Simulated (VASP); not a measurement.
Fe: single point with PBE

Fe:

```
Fe
1.0
     4.32759    2.49854    1.13221
    -4.32759    2.49854    1.13221
     0.00000   -4.99707    1.13221
Fe
6
Direct
  0.58450 0.35100 0.24650
  0.24650 0.58450 0.35100
  0.35100 0.24650 0.58450
  0.41550 0.64900 0.75350
  0.75350 0.41550 0.64900
  0.64900 0.75350 0.41550
```

* Program: VASP 6.6.1
* Task: single point
* Functional: PBE
* Potentials or basis: VASP PAW PBE potentials, release 64 (Fe)
* Cutoff: 520 eV
* k mesh: 6 × 6 × 6
* Occupations: gaussian, width 0.1 eV
* Spin: collinear spin, ferromagnetic start
* Starting moments: [4.0, 4.0, 4.0, 4.0, 4.0, 4.0] μB
* Dipole correction: no
* Further INCAR settings: ALGO = Normal; EDIFF = 1e-06; NBANDS = 37

| Quantity | Value |
| --- | --- |
| Pressure | 71.7 GPa |
| Largest force | 14.913 eV/Å |
| Net moment | 1.46 μB per cell |
| Site moments | Fe +0.23 μB |

Forces on the atoms (eV/Å):
```
Fe    7.039   7.848 -10.548
Fe  -10.316   2.172 -10.548
Fe    3.277 -10.020 -10.548
Fe   -7.039  -7.848  10.548
Fe   10.316  -2.172  10.548
Fe   -3.277  10.020  10.548
```

Stress tensor (GPa, compression positive):
```
92.04  0.00  0.00
 0.00 92.04  0.00
 0.00  0.00 31.05
```

Levels at points of the mesh, in eV from the Fermi level:
Spin up:
```tsv
k point	band 22	band 23	band 24	band 25	band 26	band 27	band 28	band 29
(0.00, 0.00, 0.00)	-0.54	-0.36	0.10	0.23	0.23	0.82	1.12	1.12
(0.50, 0.00, 0.00)	-0.59	-0.31	-0.06	-0.01	0.28	0.37	0.49	0.60
(0.50, 0.50, 0.00)	-0.78	-0.26	-0.08	0.00	0.21	0.27	0.97	1.04
(0.50, 0.50, 0.50)	-0.60	-0.51	-0.51	-0.36	-0.32	-0.32	0.50	0.95
```
Spin down:
| k point | band 21 | band 22 | band 23 | band 24 | band 25 | band 26 |
| --- | --- | --- | --- | --- | --- | --- |
| (0.00, 0.00, 0.00) | -0.18 | -0.17 | -0.17 | 0.46 | 0.49 | 0.49 |
| (0.50, 0.00, 0.00) | -0.67 | -0.24 | 0.01 | 0.13 | 0.15 | 0.52 |
| (0.50, 0.50, 0.00) | -0.87 | -0.59 | -0.11 | 0.27 | 0.42 | 0.47 |
| (0.50, 0.50, 0.50) | -1.14 | -0.35 | -0.30 | -0.30 | -0.22 | -0.02 |

It took 2.3 min on 1 thread of Intel(R) Xeon(R) 6975P-C (Granite Rapids) (shared host), peak memory 0.37 GiB.

Caveat: atoms lie so close that the PAW spheres overlap strongly, which falsifies energies and pressures; the cell stands under pressure; forces of over 1 eV/Å act on the atoms, so gaps and moduli don't describe the material at rest.
